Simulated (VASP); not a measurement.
Wanted: the native input for a VASP 6.6.1 run.

```yaml
Task: single point
Functional: PBE
Potentials_or_basis: VASP PAW PBE potentials, release 64 (Zr_sv, S)
Cutoff: 500 eV
k_mesh: 6 × 6 × 4
Occupations: gaussian, width 0.1 eV
Spin: collinear spin, ferromagnetic start
Starting_moments: "[1.0, 0.0, 0.0] μB"
Dipole_correction: no
Further_INCAR_settings: ALGO = Normal; EDIFF = 1e-06; NBANDS = 23
```

The structure of ZrS2 lies in POSCAR:

```
ZrS2
1.0
    4.6130798315      0.0000000000      0.0000000000
   -2.3065399157      3.9950443238      0.0000000000
    0.0000000000      0.0000000000      3.7435261702
Zr S
1 2
Direct
    0.0000000000      0.0000000000      0.5000000000
    0.3333333333      0.6666666667      0.5000000000
    0.6666666667      0.3333333333      0.5000000000
```

The input as run:

INCAR

```
SYSTEM = ZrS2
ALGO = Normal
EDIFF = 1E-6
ENCUT = 500
GGA = PE
GGA_COMPAT = .False.
ISIF = 2
ISMEAR = 0
ISPIN = 2
LASPH = .True.
LCHARG = .False.
LMAXMIX = 4
LORBIT = 11
LREAL = .False.
LWAVE = .False.
MAGMOM = 1 0 0
NBANDS = 23
NELM = 200
PREC = Accurate
SIGMA = 0.1
```

KPOINTS

```
k-points
0
Gamma
  6 6 4
  0 0 0
```

Potentials or basis: VASP PAW PBE potentials, release 64 (Zr_sv, S).

Run with:

```sh
$ cat potpaw_PBE.64/Zr_sv/POTCAR potpaw_PBE.64/S/POTCAR > POTCAR
$ mpirun -np 1 vasp_std > vasp.out
```

It gave:

The pressure is -0.1 GPa. The net moment is -0.24 μB per cell and the site moments are Zr -0.12; S +0.00 μB. The valence electrons inside the program's atomic spheres are Zr 9.62; S 3.68.

Caveat: the k points lie up to 0.42 Å⁻¹ apart.

It took 59 s on 1 thread of Intel(R) Xeon(R) Platinum 8259CL CPU @ 2.50GHz (Skylake/Cascade Lake) (shared host), peak memory 0.23 GiB.
